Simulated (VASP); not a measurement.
# CuSn16Se16 (a cell with a defect) in VASP: single point with PBE

Aim: the single point of CuSn16Se16 (a cell with a defect) with PBE.

All numbers are computed with VASP 6.6.1; they aren't measurements. Logs are shortened: lines on timing, memory, paths and dates and some standing lists are left out, and cuts for length are marked.

### Step 1. The cell of the first run

The cell holds a defect, 33 atoms: a = 11.812 Å, b = 8.416 Å, c = 9.117 Å, α = 90.00°, β = 90.00°, γ = 90.00°.

### Step 2. Single point, PBE, collinear spin

File INCAR:

```
PREC = Accurate ; ENCUT = 520
EDIFF = 1E-6 ; ISMEAR = -1
SIGMA = 0.01 ; LREAL = Auto
LASPH = True ; NELM = 200
ALGO = Normal ; ISIF = 2
LWAVE = False ; LCHARG = False
ISPIN = 2 ; MAGMOM = 0.02 0.01 0.04 0.01 0.02 0 0.03 0.01 0.03 0.01 0.04 0.01 0.02 0.01 0.03 0.01 0 0.02 0 0 0.01 0.01 0.03 0 0 0.01 0.03 0.01 0 0.02 0.01 0 0.02
LORBIT = 11 ; NUPDOWN = 1.0
LMAXMIX = 4 ; GGA = PE
NBANDS = 192 ; GGA_COMPAT = False
```

File KPOINTS:

```
Automatic mesh
0
Gamma
  1 1 1
  0.25 0.25 0.25
```

File POSCAR:

```
CuSn16Se16
1.0
   11.8119576400      0.0000000000      0.0000000000
    0.0000000000      8.4159687000      0.0000000000
    0.0000000000      0.0000000000      9.1172328900
Sn Se Cu
16 16 1
Direct
    0.6191165955      0.3596859860      0.1792452841
    0.8785847627      0.1135884690      0.4328000664
    0.3919001525      0.1066873027      0.3005671823
    0.1113564779      0.3815228068      0.0546818323
    0.6186291234      0.3626978793      0.6774791293
    0.8772114086      0.1098433268      0.9279552362
    0.3775846592      0.1417681128      0.8161147236
    0.1187930098      0.3907299465      0.5761751469
    0.6243241997      0.8641175198      0.1762116883
    0.8796329378      0.6093228460      0.4257715084
    0.3956319640      0.6641660870      0.3296002237
    0.1248275726      0.8796444312      0.0598705777
    0.6226725683      0.8609757543      0.6816006649
    0.8752883574      0.6138853630      0.9323652365
    0.3801380886      0.6352419063      0.8086523717
    0.1214062092      0.8868409884      0.5676376881
    0.1445441181      0.1439088052      0.2729381853
    0.6438390851      0.1057012011      0.4727643850
    0.3547426369      0.3974106985      0.0347830316
    0.8562082009      0.3494582864      0.2217626800
    0.1403846890      0.1460300108      0.7762564679
    0.6413579553      0.1004467852      0.9619064365
    0.3588413648      0.4005248974      0.5358504120
    0.8561256574      0.3557848308      0.7259691707
    0.1395935416      0.6428363974      0.2743761216
    0.6397138586      0.6005254036      0.4634743952
    0.3588710804      0.8953681113      0.0260013101
    0.8582740735      0.8547244241      0.2254020518
    0.1427147854      0.6506313409      0.7804409612
    0.6411207381      0.6056295100      0.9710207150
    0.3582731270      0.9020380506      0.5480177001
    0.8588114950      0.8499644254      0.7213026232
    0.2667075261      0.3919344424      0.2899425771
```

Potentials or basis: VASP PAW PBE potentials, release 64 (Sn_d, Se, Cu).

Launch:

```console
$ cat potpaw_PBE.64/Sn_d/POTCAR potpaw_PBE.64/Se/POTCAR potpaw_PBE.64/Cu/POTCAR > POTCAR
$ mpirun -np 1 vasp_std > vasp.out
```

OUTCAR:

```text
PREC = Accurate
   ENCUT = 520
   EDIFF = 1E-6
   ISMEAR = -1
   LREAL = Auto
   LASPH = True
   NELM = 200
   ISIF = 2
   ISPIN = 2
   LORBIT = 11
   NUPDOWN = 1.0
   GGA = PE

 ion  position               nearest neighbor table
   1  0.619  0.360  0.179-  30 2.82  20 2.83  22 2.96   3 3.60
   2  0.879  0.114  0.433-  20 2.78  18 2.80  28 2.89  16 3.66
   3  0.392  0.107  0.301-  33 2.82  31 2.87  17 2.95  27 3.10   1 3.60   9 3.60  11 3.73
   4  0.111  0.382  0.055-  33 2.82  17 2.85  19 2.88  25 2.99  21 3.24  14 3.58
   5  0.619  0.363  0.677-  26 2.81  24 2.84  18 2.87   7 3.63
   6  0.877  0.110  0.928-  24 2.78  22 2.80  32 2.89  12 3.71
   7  0.378  0.142  0.816-  21 2.83  27 2.83  19 2.95  31 3.18   5 3.63
   8  0.119  0.391  0.576-  21 2.76  23 2.86  29 2.89  33 3.14  10 3.64
   9  0.624  0.864  0.176-  22 2.80  28 2.80  30 2.88  11 3.48   3 3.60
  10  0.880  0.609  0.426-  28 2.77  26 2.86  20 2.88   8 3.64
  11  0.396  0.664  0.330-  33 2.77  31 2.86  23 2.94  25 3.07  26 3.18   9 3.48   3 3.73
  12  0.125  0.880  0.060-  27 2.78  25 2.80  17 2.96  29 3.20   6 3.71
  13  0.623  0.861  0.682-  32 2.81  18 2.82  26 2.97  22 3.26  15 3.63
  14  0.875  0.614  0.932-  32 2.77  30 2.79  24 2.88   4 3.58
  15  0.380  0.635  0.809-  29 2.82  19 2.89  27 2.96  23 3.19  13 3.63
  16  0.121  0.887  0.568-  29 2.79  31 2.81  21 2.90   2 3.66
  17  0.145  0.144  0.273-  33 2.54   4 2.85   3 2.95  12 2.96
  18  0.644  0.106  0.473-   2 2.80  13 2.82   5 2.87
  19  0.355  0.397  0.035-  33 2.55   4 2.88  15 2.89   7 2.95
  20  0.856  0.349  0.222-   2 2.78   1 2.83  10 2.88
  21  0.140  0.146  0.776-   8 2.76   7 2.83  16 2.90   4 3.24
  22  0.641  0.100  0.962-   9 2.80   6 2.80   1 2.96  13 3.26
  23  0.359  0.401  0.536-  33 2.49   8 2.86  11 2.94  15 3.19
  24  0.856  0.356  0.726-   6 2.78   5 2.84  14 2.88
  25  0.140  0.643  0.274-  33 2.59  12 2.80   4 2.99  11 3.07
  26  0.640  0.601  0.463-   5 2.81  10 2.86  13 2.97  11 3.18
  27  0.359  0.895  0.026-  12 2.78   7 2.83  15 2.96   3 3.10
  28  0.858  0.855  0.225-  10 2.77   9 2.80   2 2.89
  29  0.143  0.651  0.780-  16 2.79  15 2.82   8 2.89  12 3.20
  30  0.641  0.606  0.971-  14 2.79   1 2.82   9 2.88
  31  0.358  0.902  0.548-  16 2.81  11 2.86   3 2.87   7 3.18
  32  0.859  0.850  0.721-  14 2.77  13 2.81   6 2.89
  33  0.267  0.392  0.290-  23 2.49  17 2.54  19 2.55  25 2.59  11 2.77   3 2.82   4 2.82   8 3.14

  LATTYP: Found a simple orthorhombic cell.
 ALAT       =     8.4159687000
 B/A-ratio  =     1.0833254275
 C/A-ratio  =     1.4035172968

  Lattice vectors:

 A1 = (   0.0000000000,   8.4159687000,   0.0000000000)
 A2 = (   0.0000000000,   0.0000000000,   9.1172328900)
 A3 = (  11.8119576400,   0.0000000000,   0.0000000000)

Analysis of symmetry for initial positions (statically):
=====================================================================
 Subroutine PRICEL returns:
 Original cell was already a primitive cell.

 Routine SETGRP: Setting up the symmetry group for a
 simple orthorhombic supercell.

 Subroutine GETGRP returns: Found  1 space group operations
 (whereof  1 operations were pure point group operations)
 out of a pool of  8 trial point group operations.

The static configuration has the point symmetry C_1 .

Analysis of symmetry for dynamics (positions and initial velocities):
=====================================================================
 Subroutine PRICEL returns:
 Original cell was already a primitive cell.

 Routine SETGRP: Setting up the symmetry group for a
 simple orthorhombic supercell.

 Subroutine GETGRP returns: Found  1 space group operations
 (whereof  1 operations were pure point group operations)
 out of a pool of  8 trial point group operations.

The dynamic configuration has the point symmetry C_1 .

Analysis of structural, dynamic, and magnetic symmetry:
=====================================================================
 Subroutine PRICEL returns:
 Original cell was already a primitive cell.

 Routine SETGRP: Setting up the symmetry group for a
 simple orthorhombic supercell.

 Subroutine GETGRP returns: Found  1 space group operations
 (whereof  1 operations were pure point group operations)
 out of a pool of  8 trial point group operations.

The overall configuration has the point symmetry C_1 .

 Subroutine INISYM returns: Found  1 space group operations
 (whereof  1 operations are pure point group operations),
 and found     1 'primitive' translations

----------------------------------------------------------------------------------------

                                     Primitive cell

  volume of cell :     906.3356

  direct lattice vectors                    reciprocal lattice vectors
    11.811957640  0.000000000  0.000000000     0.084659972  0.000000000  0.000000000
[... 122 lines left out ...]
   LNONCOLLINEAR =      F non collinear calculations
   LSORBIT =      F    spin-orbit coupling
   LASPH  =      T    aspherical Exc in radial PAW
   ENCUT  =  520.0 eV  38.22 Ry    6.18 a.u.  21.96 15.65 16.95*2*pi/ulx,y,z
   NELM   =    200;   NELMIN=  2; NELMDL= -5     # of ELM steps
   EDIFF  = 0.1E-05   stopping-criterion for ELM
   LREAL  =      T    real-space projection
   EDIFFG = 0.1E-04   stopping-criterion for IOM
   NSW    =      0    number of steps for IOM
   IBRION =     -1    ionic relax: 0-MD 1-quasi-New 2-CG
   NFREE  =      0    steps in history (QN), initial steepest desc. (CG)
   ISIF   =      2    stress and relaxation
   ISYM   =      2    0-nonsym 1-usesym 2-fastsym
   POTIM  = 0.5000    time-step for ionic-motion
   TEBEG  =    0.0;   TEEND  =   0.0 temperature during run
   PSTRESS=    0.0 pullay stress
   NELECT =     331.0000    total number of electrons
   NUPDOWN=       1.0000    fix difference up-down
   EMIN   =  10.00;   EMAX   =-10.00  energy-range for DOS
   EFERMI =   0.00;   METHOD = LEGACY
   ISMEAR =    -1;   SIGMA  =   0.01  broadening in eV -4-tet -1-fermi 0-gaus
   EFERMI_NEDOS =   21; number of points for ismear=-14 and -15
   IALGO  =     38    algorithm
   IMIX   =      4    mixing-type and parameters
     AMIX     =   0.40;   BMIX     =  1.00
     AMIX_MAG =   1.60;   BMIX_MAG =  1.00
  volume/ion in A,a.u.               =      27.46       185.34
  Fermi-wavevector in a.u.,A,eV,Ry     =   1.170185  2.211329 18.630902  1.369333
  Thomas-Fermi vector in A             =   2.306647
   LORBIT       =     11    0 simple, 1 ext, 2 COOP (PROOUT), +10 PAW based schemes
   GGA     = PE    functional components
   LHFCALC =     F    Hartree Fock is set to
   AEXX    =    0.0000 exact exchange contribution
   IVDW    =     0    specifies the selected vdW correction
   LEPSILON=     F    determine dielectric tensor
   LRPA    =     F    only Hartree local field effects (RPA)
 spin polarized calculation
  energy-cutoff  :      520.00
  volume of cell :      906.34
 maximum number of plane-waves:     24409
 NGX is ok and might be reduce to    90

 number of electron     331.0000035 magnetization       1.0000048

 Free energy of the ion-electron system (eV)
  ---------------------------------------------------
  ext. energy  EPLUGINS =         0.00000000
  ---------------------------------------------------
  free energy    TOTEN  =      -133.68777494 eV

  energy without entropy =     -133.68767555  energy(sigma->0) =     -133.68772524

 E-fermi :   5.0535     XC(G=0):  -9.5312

 val. band max:        5.9052025824   @ k =   0.2500  -0.2500  -0.2500
 cond. band min:       5.7772653322   @ k =  -0.2500   0.2500  -0.2500
 fundamental gap:     -0.1279372503
 Fermi energy:         5.9637420769

 spin component 1

 k-point     1 :       0.2500    0.2500    0.2500
  band No.  band energies     occupation
      1     -16.4364      1.00000
      2     -16.4309      1.00000
      3     -16.4094      1.00000
      4     -16.4073      1.00000
      5     -16.3982      1.00000
      6     -16.3865      1.00000
[... 709 lines left out ...]
    176       6.8539      0.00000
    177       7.2094      0.00000
 Fermi energy:         5.0535026365

 spin component 2

 k-point     1 :       0.2500    0.2500    0.2500
  band No.  band energies     occupation
      1     -16.4347      1.00000
      2     -16.4292      1.00000
      3     -16.4077      1.00000
      4     -16.4063      1.00000
      5     -16.3970      1.00000
      6     -16.3847      1.00000
[... 709 lines left out ...]
    176       6.8955      0.00000
    177       7.2533      0.00000
 [bands above 177 left out]

------------------------ aborting loop because EDIFF is reached ----------------------------------------

  FORCE on cell =-STRESS in cart. coord.  units (eV):
  Direction    XX          YY          ZZ          XY          YZ          ZX
  --------------------------------------------------------------------------------------
  -------------------------------------------------------------------------------------
  Total       -1.2787500      0.2225647      3.0174403     -0.0739970     -2.6497304     -0.9892141
  in kB       -2.2605139      0.3934394      5.3340887     -0.1308084     -4.6840684     -1.7486860
  external PRESSURE =       1.1556714 kB  Pullay stress =       0.0000000 kB

 VOLUME and BASIS-vectors are now :
 -----------------------------------------------------------------------------
  energy-cutoff  :      520.00
  volume of cell :      906.34
      direct lattice vectors                 reciprocal lattice vectors
    11.811957640  0.000000000  0.000000000     0.084659972  0.000000000  0.000000000
     0.000000000  8.415968700  0.000000000     0.000000000  0.118821735  0.000000000
     0.000000000  0.000000000  9.117232890     0.000000000  0.000000000  0.109682402

 POSITION                                       TOTAL-FORCE (eV/Angst)
 -----------------------------------------------------------------------------------
      7.31298      3.02711      1.63422         0.006262     -0.059090      0.006371
     10.37781      0.95596      3.94594        -0.020554     -0.116361      0.010794
      4.62911      0.89788      2.74034        -0.026103      0.026671      0.002632
      1.31534      3.21088      0.49855         0.027358      0.062148     -0.054538
      7.30722      3.05245      6.17673         0.010676     -0.065515      0.049978
     10.36158      0.92444      8.46038        -0.060706     -0.099892      0.024134
[... 25 lines left out ...]
     10.14424      7.15327      6.57628        -0.054420      0.191794     -0.054309
      3.15034      3.29851      2.64347        -0.022087     -0.016862      0.021872
 -----------------------------------------------------------------------------------
    total drift:                               -0.021459      0.020416      0.028403

  FREE ENERGIE OF THE ION-ELECTRON SYSTEM (eV)
  ---------------------------------------------------
  free  energy   TOTEN  =      -133.6877749360 eV

  energy  without entropy=     -133.6876755523  energy(sigma->0) =     -133.68772524

 total charge

# of ion       s       p       d       tot
------------------------------------------
    1        1.362   0.698   9.983  12.044
    2        1.354   0.722   9.986  12.062
    3        1.360   0.708   9.981  12.050
    4        1.365   0.698   9.989  12.052
    5        1.357   0.714   9.985  12.057
    6        1.354   0.723   9.986  12.063
[... 25 lines left out ...]
   32        1.473   2.308   0.023   3.804
   33        0.384   0.328   9.239   9.952
--------------------------------------------------
tot         45.707  48.556 169.394 263.657

 magnetization (x)

# of ion       s       p       d       tot
------------------------------------------
    1        0.004   0.013   0.001   0.018
    2        0.001   0.002   0.000   0.003
    3        0.003   0.073   0.001   0.077
    4        0.001   0.004   0.000   0.006
    5        0.007   0.010   0.001   0.017
    6        0.001   0.003   0.000   0.004
[... 25 lines left out ...]
   32        0.001   0.004   0.000   0.005
   33        0.009   0.007   0.010   0.027
--------------------------------------------------
tot          0.093   0.374   0.038   0.504
```

Run time: 83 min. Hardware: 1 thread of Intel Xeon 8259CL, shared host; peak memory 1.7 GiB.

What came out:

```
Free energy                                           : -133.6878 eV
Pressure                                              : 0.1 GPa
Largest force                                         : 0.232 eV/Å
Net moment                                            : 1.00 μB per cell
Site moments                                          : Sn +0.02, +0.00, +0.08, +0.01, +0.04, +0.06 (each value once); Se +0.01, +0.00, +0.03, +0.02 (each value once); Cu +0.03 μB
Valence electrons inside the program's atomic spheres : Sn 12.04, 12.06, 12.05, 12.07 (each value once); Se 3.79, 3.80, 3.81 (each value once); Cu 9.95
```

Forces in eV/Å, atoms in the order of the input:
```
Sn   0.006 -0.059  0.006
Sn  -0.021 -0.116  0.011
Sn  -0.026  0.027  0.003
Sn   0.027  0.062 -0.055
Sn   0.011 -0.066  0.050
Sn  -0.061 -0.100  0.024
Sn  -0.005  0.069 -0.027
Sn   0.033  0.113 -0.035
Sn   0.020 -0.090  0.044
Sn  -0.071 -0.113  0.042
Sn  -0.004  0.038 -0.047
Sn   0.051  0.113 -0.061
Sn   0.023 -0.081  0.017
Sn  -0.043 -0.135  0.031
Sn  -0.023  0.035 -0.007
Sn   0.016  0.108 -0.025
Se   0.033 -0.115  0.060
Se   0.033  0.060 -0.001
Se  -0.057 -0.107 -0.061
Se  -0.058  0.179 -0.052
Se   0.054 -0.185  0.090
Se   0.105  0.167  0.079
Se  -0.090 -0.036 -0.040
Se  -0.050  0.137 -0.075
Se   0.104 -0.130  0.085
Se   0.138  0.173  0.068
Se  -0.076 -0.079  0.006
Se  -0.040  0.184 -0.069
Se   0.054 -0.171  0.042
Se   0.063  0.068  0.003
Se  -0.069 -0.121 -0.073
Se  -0.054  0.192 -0.054
Cu  -0.022 -0.017  0.022
```

Caveat: the k points lie up to 0.37 Å⁻¹ apart; spin-orbit coupling is left out, which moves the levels of the heavy elements; the total moment is fixed, so each spin has its own Fermi level and the state may be an excited one.
